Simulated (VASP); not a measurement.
**WS2: single point with HSE06**

WS2, a slab with vacuum:

```
CELL_PARAMETERS angstrom
3.11671 0.00000 0.00000
-1.55835 2.69915 0.00000
0.00000 0.00000 30.83257
ATOMIC_POSITIONS crystal
W 0.33333 0.66667 0.29190
S 0.66667 0.33333 0.34319
S 0.66667 0.33333 0.24061
```

This cell differs from its parent crystal: strain -2.0%.

```
Program                            : VASP 6.6.1
Task                               : single point
Functional                         : HSE06
Potentials or basis                : VASP PAW PBE potentials, release 64 (W_sv, S)
Cutoff                             : 520 eV
k mesh                             : 6 × 6 × 1
Occupations                        : gaussian, width 0.01 eV
Spin                               : no spin polarisation
Dipole correction                  : yes
Grid for exact exchange (PRECFOCK) : Normal
Further INCAR settings             : ALGO = Normal; EDIFF = 1e-06; NBANDS = 20
Share of exact exchange            : 0.25
Screening parameter                : 0.2079 1/Å
```

```yaml
Largest_force: 0.260 eV/Å
Band_gap_on_the_k_mesh: 2.55 eV (least direct gap 2.63 eV)
```

Forces on the atoms (eV/Å):
```
W    0.000  0.000  0.000
S    0.000  0.000 -0.260
S    0.000  0.000  0.260
```

Levels at points of the mesh, in eV from the valence-band top:
| k point | band 11 | band 12 | band 13 | band 14 | band 15 | band 16 |
| --- | --- | --- | --- | --- | --- | --- |
| (0.00, 0.00, 0.00) | -1.69 | -1.69 | -0.33 | 3.79 | 3.79 | 3.87 |
| (0.50, 0.00, 0.00) | -2.73 | -1.37 | -1.22 | 3.86 | 4.22 | 4.93 |

Run time: 45 min on 1 thread of Intel Xeon 8259CL, with other jobs on the host, peak memory 0.52 GiB.

Caveat: the cell differs from its parent crystal (strain -2.0%); the PAW data sets were made with another functional, which shifts forces and pressure a little; spin-orbit coupling is left out, which moves the levels of the heavy elements.
